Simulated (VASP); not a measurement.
# SnO2 (P4_2/mnm) in VASP: further runs, part 2 of 2

VASP 6.6.1. Earlier steps stand in the parts before.

### Step 4. Single point, PBE (strain +0.000 along x and y, -0.040 along z)

INCAR

```
PREC = Accurate
ENCUT = 520
EDIFF = 1E-7
ISMEAR = 0
SIGMA = 0.05
LREAL = F
LASPH = T
NELM = 80
ALGO = Normal
ISIF = 2
LWAVE = F
LCHARG = F
GGA = PE
NBANDS = 35
```

KPOINTS

```
regular mesh
0
Gamma
  6 6 8
```

POSCAR

```
SnO2
1.0
    4.8277049961      0.0000000000      0.0000000000
    0.0000000000      4.8277049961      0.0000000000
    0.0000000000      0.0000000000      3.1084713030
Sn O
2 4
Direct
    0.0000000000      0.0000000000      0.0000000000
    0.5000000000      0.5000000000      0.5000000000
    0.3066050863      0.3066050863      0.0000000000
    0.1933949137      0.8066050863      0.5000000000
    0.6933949137      0.6933949137      0.0000000000
    0.8066050863      0.1933949137      0.5000000000
```

Potentials or basis: VASP PAW PBE potentials, release 64 (Sn_d, O).

On the command line:

```console
cat potpaw_PBE.64/Sn_d/POTCAR potpaw_PBE.64/O/POTCAR > POTCAR
mpirun -np 1 vasp_std > vasp.out
```

OUTCAR:

```text
PREC = Accurate
   ENCUT = 520
   EDIFF = 1E-7
   ISMEAR = 0
   LREAL = F
   LASPH = T
   NELM = 80
   ISIF = 2
   GGA = PE

 ion  position               nearest neighbor table
   1  0.000  0.000  0.000-   4 2.04   6 2.04   4 2.04   6 2.04   5 2.09   3 2.09   2 3.75   2 3.75
                             2 3.75   2 3.75   2 3.75   2 3.75   2 3.75   2 3.75
   2  0.500  0.500  0.500-   3 2.04   5 2.04   3 2.04   5 2.04   4 2.09   6 2.09   1 3.75   1 3.75
                             1 3.75   1 3.75   1 3.75   1 3.75   1 3.75   1 3.75
   3  0.307  0.307  0.000-   2 2.04   2 2.04   1 2.09
   4  0.193  0.807  0.500-   1 2.04   1 2.04   2 2.09
   5  0.693  0.693  0.000-   2 2.04   2 2.04   1 2.09
   6  0.807  0.193  0.500-   1 2.04   1 2.04   2 2.09

  LATTYP: Found a simple tetragonal cell.
 ALAT       =     4.8277049961
 C/A-ratio  =     0.6438817835

  Lattice vectors:

 A1 = (   4.8277049961,   0.0000000000,   0.0000000000)
 A2 = (   0.0000000000,   4.8277049961,   0.0000000000)
 A3 = (   0.0000000000,   0.0000000000,   3.1084713030)

Analysis of symmetry for initial positions (statically):
=====================================================================
 Subroutine PRICEL returns:
 Original cell was already a primitive cell.
[... 187 lines left out ...]

 k-point     1 :       0.0000    0.0000    0.0000
  band No.  band energies     occupation
      1     -15.1500      2.00000
      2     -14.4682      2.00000
      3     -14.0970      2.00000
      4     -14.0676      2.00000
      5     -14.0676      2.00000
      6     -13.9508      2.00000
[... 901 lines left out ...]
     34      18.2199      0.00000
     35      18.6060      0.00000

 [... further k-points ...]

------------------------ aborting loop because EDIFF is reached ----------------------------------------

  FORCE on cell =-STRESS in cart. coord.  units (eV):
  Direction    XX          YY          ZZ          XY          YZ          ZX
  --------------------------------------------------------------------------------------
  -------------------------------------------------------------------------------------
  Total        3.0240704      3.0240704      8.7454673     -0.0000000      0.0000000      0.0000000
  in kB       66.8765985     66.8765985    193.4039294     -0.0000000      0.0000000      0.0000000
  external PRESSURE =     109.0523755 kB  Pullay stress =       0.0000000 kB

 VOLUME and BASIS-vectors are now :
 -----------------------------------------------------------------------------
  energy-cutoff  :      520.00
  volume of cell :       72.45
      direct lattice vectors                 reciprocal lattice vectors
     4.827704996  0.000000000  0.000000000     0.207137760  0.000000000  0.000000000
     0.000000000  4.827704996  0.000000000     0.000000000  0.207137760  0.000000000
     0.000000000  0.000000000  3.108471303     0.000000000  0.000000000  0.321701538

 POSITION                                       TOTAL-FORCE (eV/Angst)
 -----------------------------------------------------------------------------------
      0.00000      0.00000      0.00000         0.000000      0.000000      0.000000
      2.41385      2.41385      1.55424         0.000000      0.000000      0.000000
      1.48020      1.48020      0.00000        -0.244936     -0.244936      0.000000
      0.93365      3.89405      1.55424         0.244936     -0.244936      0.000000
      3.34751      3.34751      0.00000         0.244936      0.244936     -0.000000
      3.89405      0.93365      1.55424        -0.244936      0.244936     -0.000000
 -----------------------------------------------------------------------------------
    total drift:                                0.000000      0.000000      0.000000

  FREE ENERGIE OF THE ION-ELECTRON SYSTEM (eV)
  ---------------------------------------------------
  free  energy   TOTEN  =       -37.1260559623 eV

  energy  without entropy=      -37.1260559623  energy(sigma->0) =      -37.12605596
```

stdout:

```text
POSCAR found type information on POSCAR SnO
 POSCAR found :  2 types and       6 ions
 scaLAPACK will be used
 LDA part: xc-table for (Slater+PW92), standard interpolation
 POSCAR, INCAR and KPOINTS ok, starting setup
 FFT: planning ... GRIDC
 FFT: planning ... GRID_SOFT
 FFT: planning ... GRID
 WAVECAR not read
 entering main loop
```

Run time: 78 s. Hardware: 1 thread of Intel Xeon 8481C, shared host; peak memory 0.23 GiB.

What came out:

```yaml
Free_energy: -37.1261 eV
Pressure: 10.9 GPa
Largest_force: 0.346 eV/Å
Band_gap_on_the_k_mesh: 1.28 eV
```

Forces in eV/Å, atoms in the order of the input:
```
Sn   0.000  0.000  0.000
Sn   0.000  0.000  0.000
O   -0.245 -0.245  0.000
O    0.245 -0.245  0.000
O    0.245  0.245  0.000
O   -0.245  0.245  0.000
```

Caveat: the cell differs from its parent crystal (strain +0.000 along x and y, -0.040 along z); the stress differs along the axes, from 7 to 19 GPa; spin-orbit coupling is left out, which moves the levels of the heavy elements.

### Step 5. Overview

| cell | gap on the mesh (eV) | pressure (GPa) | largest force (eV/Å) |
| --- | --- | --- | --- |
| a = 4.828, b = 4.828, c = 2.979 Å, 6 atoms | 1.92 | 24.6 | 0.91 |
| a = 4.635, b = 4.635, c = 3.238 Å, 6 atoms | 1.48 | 17.1 | 0.08 |
| a = 4.828, b = 4.828, c = 3.108 Å, 6 atoms | 1.28 | 10.9 | 0.35 |

Alike in all rows: task single point; level PBE; potentials or basis VASP PAW PBE potentials, release 64 (Sn_d, O); no spin polarisation; k mesh 6 × 6 × 8; cutoff (eV) 520; smearing gaussian 0.05 eV.

Caveats: spin-orbit coupling is left out, which moves the levels of the heavy elements; the stress differs along the axes, from 15 to 44 GPa (at least some runs); the cell stands under pressure (at least some runs); the stress differs along the axes, from 7 to 19 GPa (at least some runs).

Total energies depend on the potentials used, so only differences within one code and one set of settings carry meaning.
